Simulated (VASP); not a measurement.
# Si11N16 (a cell with a defect) in VASP: single point with PBEsol

Aim: the single point of Si11N16 (a cell with a defect) with PBEsol.

All numbers are computed with VASP 6.6.1; they aren't measurements. Logs are shortened: lines on timing, memory, paths and dates and some standing lists are left out, and cuts for length are marked.

**1. The cell of the first run**

The cell holds a defect, 27 atoms: a = 7.664 Å, b = 7.664 Å, c = 5.853 Å, α = 90.00°, β = 90.00°, γ = 120.00°.

**2. Single point, PBEsol**

File INCAR:

```
SYSTEM = Si11N16
PREC = Accurate ; ENCUT = 520
EDIFF = 1E-6 ; ISMEAR = -1
SIGMA = 0.01 ; LREAL = .FALSE.
LASPH = .TRUE. ; NELM = 120
ALGO = Normal ; ISIF = 2
LWAVE = .FALSE. ; LCHARG = .FALSE.
GGA = PS ; NBANDS = 81
GGA_COMPAT = .FALSE.
```

File KPOINTS:

```
Automatic mesh
0
Gamma
  1 1 1
  0.25 0.25 0.25
```

File POSCAR:

```
Si11N16
1.0
    7.6639217100      0.0000000000      0.0000000000
   -3.8319608600      6.6371509000      0.0000000000
    0.0000000000      0.0000000000      5.8525451500
Si N
11 16
Direct
    0.2310579700      0.8286439900      0.3893136500
    0.4257771600      0.2040961600      0.1270206300
    0.8304003600      0.5953142600      0.1272320300
    0.1598541800      0.4220621100      0.3659850000
    0.5976886000      0.7660534600      0.3751070800
    0.7669552200      0.1678810400      0.1256395400
    0.2310723500      0.8290920200      0.8635655400
    0.8237887700      0.5864026700      0.6278431500
    0.1615695300      0.4224925500      0.8778191000
    0.5969520200      0.7657964500      0.8738719900
    0.7688804000      0.1716012800      0.6255583500
    0.3381965400      0.6704555000      0.3754777200
    0.6714347900      0.3316619200      0.1351292600
    0.9703952200      0.6704808000      0.3759183800
    0.3004311300      0.9559875600      0.1267446500
    0.6696797600      0.6951901600      0.1246331300
    0.2957563700      0.3130036800      0.2384758700
    0.0135717600      0.3564544900      0.1207490400
    0.7103431100      0.0268083800      0.3741375200
    0.3377419600      0.6711474700      0.8726766900
    0.6899883300      0.3362782000      0.6312434600
    0.9701978400      0.6727980500      0.8786933200
    0.2977486000      0.9689952300      0.6263623900
    0.6646113600      0.6906619600      0.6245785800
    0.3021161500      0.3173665500      1.0050708400
    0.0453315000      0.3157755900      0.6219165800
    0.7092242200      0.0266938200      0.8763704300
```

Potentials or basis: VASP PAW PBE potentials, release 64 (Si, N).

Run with:

```
cat potpaw_PBE.64/Si/POTCAR potpaw_PBE.64/N/POTCAR > POTCAR
mpirun -np 1 vasp_std > vasp.out
```

OUTCAR:

```text
SYSTEM = Si11N16
   PREC = Accurate
   ENCUT = 520
   EDIFF = 1E-6
   ISMEAR = -1
   LREAL = .FALSE.
   LASPH = .TRUE.
   NELM = 120
   ISIF = 2
   GGA = PS

 ion  position               nearest neighbor table
   1  0.231  0.829  0.389-  23 1.67  14 1.74  15 1.75  12 1.77   7 2.78   4 2.89   2 2.93   8 3.06
                             7 3.08   5 3.08   3 3.08
   2  0.426  0.204  0.127-  13 1.63  15 1.65  17 1.72  25 1.73   6 2.76   1 2.93   7 2.93   3 3.05

   3  0.830  0.595  0.127-  22 1.73  14 1.73  16 1.75  13 1.76   8 2.92   8 2.93   2 3.05   5 3.05
                             6 3.06  10 3.07   1 3.08   7 3.09
   4  0.160  0.422  0.366-  12 1.70  26 1.72  18 1.73  17 1.79   9 2.86   1 2.89   9 3.00   6 3.00
                            11 3.04   5 3.06
   5  0.598  0.766  0.375-  19 1.74  24 1.74  12 1.74  16 1.75  10 2.92  10 2.93   6 3.05   3 3.05
                             4 3.06  11 3.07   8 3.08   1 3.08
   6  0.767  0.168  0.126-  18 1.71  19 1.73  27 1.74  13 1.74   2 2.76  11 2.93  11 2.93   4 3.00
                             9 3.03   5 3.05  10 3.06   3 3.06
   7  0.231  0.829  0.864-  23 1.67  22 1.75  15 1.76  20 1.77   1 2.78   9 2.89   2 2.93   8 3.05
                            10 3.08   1 3.08   3 3.09
   8  0.824  0.586  0.628-  21 1.66  24 1.76  22 1.76  14 1.77   3 2.92   3 2.93  11 2.99   7 3.05
                             1 3.06  10 3.06   5 3.08
   9  0.162  0.422  0.878-  20 1.70  26 1.73  18 1.73  25 1.80   4 2.86   7 2.89   4 3.00  11 3.02
                             6 3.03  10 3.05
  10  0.597  0.766  0.874-  27 1.74  24 1.74  20 1.74  16 1.75   5 2.92   5 2.93   9 3.05   6 3.06
                             8 3.06  11 3.07   3 3.07   7 3.08
  11  0.769  0.172  0.626-  21 1.65  27 1.76  19 1.76  26 1.84   6 2.93   6 2.93   8 2.99   9 3.02
                             4 3.04  10 3.07   5 3.07
  12  0.338  0.670  0.375-   4 1.70   5 1.74   1 1.77
  13  0.671  0.332  0.135-   2 1.63   6 1.74   3 1.76
  14  0.970  0.670  0.376-   3 1.73   1 1.74   8 1.77
  15  0.300  0.956  0.127-   2 1.65   1 1.75   7 1.76
  16  0.670  0.695  0.125-   3 1.75   5 1.75  10 1.75
  17  0.296  0.313  0.238-  25 1.37   2 1.72   4 1.79
  18  0.014  0.356  0.121-   6 1.71   9 1.73   4 1.73
  19  0.710  0.027  0.374-   6 1.73   5 1.74  11 1.76
  20  0.338  0.671  0.873-   9 1.70  10 1.74   7 1.77
  21  0.690  0.336  0.631-  11 1.65   8 1.66
  22  0.970  0.673  0.879-   3 1.73   7 1.75   8 1.76
  23  0.298  0.969  0.626-   7 1.67   1 1.67
  24  0.665  0.691  0.625-   5 1.74  10 1.74   8 1.76
  25  0.302  0.317  0.005-  17 1.37   2 1.73   9 1.80
  26  0.045  0.316  0.622-   4 1.72   9 1.73  11 1.84
  27  0.709  0.027  0.876-   6 1.74  10 1.74  11 1.76

  LATTYP: Found a hexagonal cell.
 ALAT       =     7.6639217100
 C/A-ratio  =     0.7636488695

  Lattice vectors:

 A1 = (   7.6639217100,   0.0000000000,   0.0000000000)
 A2 = (  -3.8319608600,   6.6371509000,   0.0000000000)
 A3 = (   0.0000000000,   0.0000000000,   5.8525451500)

Analysis of symmetry for initial positions (statically):
=====================================================================
 Subroutine PRICEL returns:
 Original cell was already a primitive cell.

 Routine SETGRP: Setting up the symmetry group for a
 hexagonal supercell.

 Subroutine GETGRP returns: Found  1 space group operations
 (whereof  1 operations were pure point group operations)
 out of a pool of 24 trial point group operations.

The static configuration has the point symmetry C_1 .

Analysis of symmetry for dynamics (positions and initial velocities):
=====================================================================
 Subroutine PRICEL returns:
 Original cell was already a primitive cell.

 Routine SETGRP: Setting up the symmetry group for a
 hexagonal supercell.

 Subroutine GETGRP returns: Found  1 space group operations
 (whereof  1 operations were pure point group operations)
 out of a pool of 24 trial point group operations.

The dynamic configuration has the point symmetry C_1 .

 Subroutine INISYM returns: Found  1 space group operations
 (whereof  1 operations are pure point group operations),
 and found     1 'primitive' translations

----------------------------------------------------------------------------------------

                                     Primitive cell

  volume of cell :     297.6991

  direct lattice vectors                    reciprocal lattice vectors
[... 67 lines left out ...]

 KPOINTS: Automatic mesh

Automatic generation of k-mesh.
 Grid dimensions read from file:
 generate k-points for:    1    1    1

 Generating k-lattice:

  Cartesian coordinates                     Fractional coordinates (reciprocal lattice)
     0.130481500  0.075333529  0.000000000     1.000000000 -0.000000000  0.000000000
     0.000000000  0.150667058  0.000000000     0.000000000  1.000000000  0.000000000
     0.000000000  0.000000000  0.170865833     0.000000000  0.000000000  1.000000000

  Length of vectors
     0.150667058  0.150667058  0.170865833

  Shift w.r.t. Gamma in fractional coordinates (k-lattice)
     0.250000000  0.250000000  0.250000000

 Subroutine IBZKPT returns following result:
 ===========================================

 Found      6 irreducible k-points:

 Following reciprocal coordinates:
            Coordinates               Weight
  0.250000  0.250000  0.250000      2.000000
 -0.250000  0.500000  0.250000      2.000000
  0.500000  0.250000  0.250000      2.000000
 -0.250000 -0.250000  0.250000      2.000000
  0.250000  0.500000  0.250000      2.000000
  0.500000 -0.250000  0.250000      2.000000
   k-points           NKPTS =      6   k-points in BZ     NKDIM =      6   number of bands    NBANDS=     81
   number of dos      NEDOS =    301   number of ions     NIONS =     27
   total plane-waves  NPLWV = 172800
   dimension x,y,z NGX =    60 NGY =   60 NGZ =   48
   dimension x,y,z NGXF=   120 NGYF=  120 NGZF=   96
   ions per type =              11  16
   NGX,Y,Z   is equivalent  to a cutoff of  13.02, 13.02, 13.63 a.u.
   NGXF,Y,Z  is equivalent  to a cutoff of  26.03, 26.03, 27.27 a.u.
 SYSTEM =  Si11N16
   PREC   = accura    normal or accurate (medium, high low for compatibility)
   ISTART =      0    job   : 0-new  1-cont  2-samecut
   ICHARG =      2    charge: 1-file 2-atom 10-const
   ISPIN  =      1    spin polarized calculation?
   LNONCOLLINEAR =      F non collinear calculations
   LSORBIT =      F    spin-orbit coupling
   LASPH  =      T    aspherical Exc in radial PAW
   ENCUT  =  520.0 eV  38.22 Ry    6.18 a.u.  14.25 14.25 10.88*2*pi/ulx,y,z
   NELM   =    120;   NELMIN=  2; NELMDL= -5     # of ELM steps
   EDIFF  = 0.1E-05   stopping-criterion for ELM
   LREAL  =      F    real-space projection
   EDIFFG = 0.1E-04   stopping-criterion for IOM
   NSW    =      0    number of steps for IOM
   IBRION =     -1    ionic relax: 0-MD 1-quasi-New 2-CG
   NFREE  =      0    steps in history (QN), initial steepest desc. (CG)
   ISIF   =      2    stress and relaxation
   ISYM   =      2    0-nonsym 1-usesym 2-fastsym
   POTIM  = 0.5000    time-step for ionic-motion
   TEBEG  =    0.0;   TEEND  =   0.0 temperature during run
   PSTRESS=    0.0 pullay stress
   NELECT =     124.0000    total number of electrons
   NUPDOWN=      -1.0000    fix difference up-down
   EMIN   =  10.00;   EMAX   =-10.00  energy-range for DOS
   EFERMI =   0.00;   METHOD = LEGACY
   ISMEAR =    -1;   SIGMA  =   0.01  broadening in eV -4-tet -1-fermi 0-gaus
   EFERMI_NEDOS =   21; number of points for ismear=-14 and -15
   IALGO  =     38    algorithm
   IMIX   =      4    mixing-type and parameters
     AMIX     =   0.40;   BMIX     =  1.00
     AMIX_MAG =   1.60;   BMIX_MAG =  1.00
  volume/ion in A,a.u.               =      11.03        74.41
  Fermi-wavevector in a.u.,A,eV,Ry     =   1.222615  2.310406 20.337802  1.494786
  Thomas-Fermi vector in A             =   2.357755
   LORBIT       =      0    0 simple, 1 ext, 2 COOP (PROOUT), +10 PAW based schemes
   GGA     = PS    functional components
   LHFCALC =     F    Hartree Fock is set to
   AEXX    =    0.0000 exact exchange contribution
   IVDW    =     0    specifies the selected vdW correction
   LEPSILON=     F    determine dielectric tensor
   LRPA    =     F    only Hartree local field effects (RPA)
 non-spin polarized calculation
  energy-cutoff  :      520.00
  volume of cell :      297.70
 maximum number of plane-waves:      8005
 NGX is ok and might be reduce to    60
   NGX = 29   NGY = 29   NGZ = 21

 number of electron     123.9999997 magnetization

 Free energy of the ion-electron system (eV)
  ---------------------------------------------------
  ext. energy  EPLUGINS =         0.00000000
  ---------------------------------------------------
  free energy    TOTEN  =      -223.94159041 eV

  energy without entropy =     -223.93263360  energy(sigma->0) =     -223.93711200

 E-fermi :   5.7971     XC(G=0): -10.6055

 val. band max:        5.7869172569   @ k =   0.5000   0.2500   0.2500
 cond. band min:       5.8060409958   @ k =   0.2500   0.5000   0.2500
 fundamental gap:      0.0191237389
 Fermi energy:         5.7970675386

 k-point     1 :       0.2500    0.2500    0.2500
  band No.  band energies     occupation
      1     -15.7773      2.00000
      2     -11.7016      2.00000
      3     -11.5072      2.00000
      4     -10.7803      2.00000
      5     -10.5465      2.00000
      6     -10.3688      2.00000
[... 451 lines left out ...]
     73      11.8555      0.00000
     74      11.9669      0.00000
 [bands above 74 left out]

------------------------ aborting loop because EDIFF is reached ----------------------------------------

  FORCE on cell =-STRESS in cart. coord.  units (eV):
  Direction    XX          YY          ZZ          XY          YZ          ZX
  --------------------------------------------------------------------------------------
  -------------------------------------------------------------------------------------
  Total       13.4313339      9.4481092     -6.8664519     -1.0780219     -0.1649095      0.3455024
  in kB       72.2856689     50.8484785    -36.9543390     -5.8017719     -0.8875215      1.8594486
  external PRESSURE =      28.7266028 kB  Pullay stress =       0.0000000 kB

 VOLUME and BASIS-vectors are now :
 -----------------------------------------------------------------------------
  energy-cutoff  :      520.00
  volume of cell :      297.70
      direct lattice vectors                 reciprocal lattice vectors
     7.663921710  0.000000000  0.000000000     0.130481500  0.075333529  0.000000000
    -3.831960860  6.637150900  0.000000000     0.000000000  0.150667058  0.000000000
     0.000000000  0.000000000  5.852545150     0.000000000  0.000000000  0.170865833

 POSITION                                       TOTAL-FORCE (eV/Angst)
 -----------------------------------------------------------------------------------
     -1.40452      5.49984      2.27848         0.089184     -0.042471      0.001202
      2.48103      1.35462      0.74339        -0.056760     -0.008010     -0.065181
      4.08290      3.95119      0.74463        -0.044450     -0.179082      0.039710
     -0.39222      2.80129      2.14194         0.052017      0.109724     -0.081125
      1.64515      5.08441      2.19533        -0.075697     -0.122006     -0.006897
      5.23457      1.11425      0.73531         0.043821      0.082938     -0.081348
[... 19 lines left out ...]
     -0.86262      2.09585      3.63979        -0.178778     -0.041423      0.133502
      5.33315      0.17717      5.12900        -0.007285      0.060598      0.053503
 -----------------------------------------------------------------------------------
    total drift:                               -0.000209     -0.001008     -0.000128

  FREE ENERGIE OF THE ION-ELECTRON SYSTEM (eV)
  ---------------------------------------------------
  free  energy   TOTEN  =      -223.9415904108 eV

  energy  without entropy=     -223.9326335983  energy(sigma->0) =     -223.93711200
```

It took 8.1 min on 1 thread of Intel Xeon (Emerald Rapids), shared host; peak memory 0.44 GiB.

What came out:

| Quantity | Value |
| --- | --- |
| Free energy | -223.9416 eV |
| Pressure | 2.9 GPa |
| Largest force | 0.338 eV/Å |
| Band gap on the k mesh | 0.02 eV |

Forces on the atoms (eV/Å):
```
Si   0.089 -0.042  0.001
Si  -0.057 -0.008 -0.065
Si  -0.044 -0.179  0.040
Si   0.052  0.110 -0.081
Si  -0.076 -0.122 -0.007
Si   0.044  0.083 -0.081
Si   0.041  0.013  0.038
Si  -0.043 -0.024 -0.114
Si   0.041 -0.018 -0.020
Si  -0.004 -0.076  0.054
Si   0.040 -0.015 -0.012
N   -0.088 -0.041 -0.014
N    0.203  0.216 -0.162
N    0.094  0.046  0.119
N    0.029 -0.145 -0.078
N   -0.006 -0.005  0.023
N   -0.051  0.196  0.061
N   -0.142 -0.067  0.095
N   -0.037  0.071  0.007
N   -0.028 -0.047  0.041
N    0.036  0.050  0.047
N    0.116 -0.029 -0.166
N    0.083  0.008 -0.044
N    0.042  0.024  0.059
N   -0.148 -0.016  0.072
N   -0.179 -0.041  0.134
N   -0.007  0.061  0.054
```

Levels at points of the mesh, in eV from the valence-band top:
```csv
k point,band 59,band 60,band 61,band 62,band 63,band 64,band 65,band 66
"(0.25, 0.25, 0.25)",-0.90,-0.46,-0.16,-0.05,0.08,4.75,4.83,4.90
```

Caveat: the PAW data sets were made with another functional, which shifts forces and pressure a little.
